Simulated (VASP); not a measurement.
A run of VASP 6.6.1:

Contents of INCAR:

```
SYSTEM = Ir4W
PREC     = Accurate       ! precision mode
ENCUT    = 500            ! plane-wave cutoff, eV
EDIFF    = 1E-6           ! SCF threshold, eV
ISMEAR   = 0              ! smearing method
SIGMA    = 0.2            ! smearing width, eV
LREAL    = .FALSE.        ! projectors in reciprocal space
LASPH    = .TRUE.         ! aspherical terms in the spheres
NELM     = 120            ! most SCF steps
ALGO     = Normal         ! electronic algorithm
ISIF     = 2              ! what is computed and relaxed
LWAVE    = .FALSE.        ! write WAVECAR
LCHARG   = .TRUE.         ! write CHGCAR
GGA      = PE             ! functional
LELF     = .TRUE.         ! ELF
LVHAR    = .TRUE.       
NBANDS   = 33             ! bands
GGA_COMPAT= .FALSE.
```

The input KPOINTS:

```
regular mesh
0
G
  6 6 2
  0 0 0
```

POSCAR

```
Ir4W
1.0
    4.2040887428      0.0000000000      0.0000000000
   -2.1020443714      3.6408476510      0.0000000000
    0.0000000000      0.0000000000      7.3619657925
Ir W
4 1
Direct
    0.3333333333      0.6666666667      0.0000000000
    0.6666666667      0.3333333333      0.0000000000
    0.0000000000      0.0000000000      0.1835529074
    0.0000000000      0.0000000000      0.8164470926
    0.0000000000      0.0000000000      0.5000000000
```

Potentials or basis: VASP PAW PBE potentials, release 64 (Ir, W_sv).

Command:

```sh
$ cat potpaw_PBE.64/Ir/POTCAR potpaw_PBE.64/W_sv/POTCAR > POTCAR
$ mpirun -np 1 vasp_std > vasp.out
```

Hardware: 1 thread of Intel Xeon 8481C, on a shared host.

Q: Estimate the wall time of this run.

A: It took 76 s on 1 thread of Intel Xeon 8481C, with other jobs on the host, peak memory 0.24 GiB. Counts: scf iterations 17, k points 14.
